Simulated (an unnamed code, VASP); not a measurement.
## Si: VASP beside the unnamed code

```
Si
1.0
     4.41804    0.00000    0.00000
    -2.20902    3.82613    0.00000
     0.00000    0.00000    2.53390
Si
3
Cartesian
  4.4180 0.0000 0.0000
  0.0000 2.5508 1.2670
  2.2090 1.2754 1.2670
```

Alike in both runs: functional LDA; k mesh 8 × 8 × 12; occupations fermi-dirac, width 0.1 eV; no spin polarisation.

The unnamed code relaxed the structure, and its values are those at the end. VASP's run is a single point on that final structure, the one shown.

|  | VASP | unnamed code |
| --- | --- | --- |
| version | VASP 6.6.1 | unnamed code |
| potentials or method | VASP PAW LDA potentials, release 64 (Si), cutoff 520 eV | plane waves (420 eV) with PAW, scalar-relativistic |
| valence electrons in the cell | 12 | 12 |

|  | VASP | unnamed code | unnamed code less VASP |
| --- | --- | --- | --- |
| pressure (GPa) | 0.1 | 0.0 | -0.08 |

LDA's correlation is that of Perdew and Zunger in VASP and of Perdew and Wang (1992) in the unnamed code.
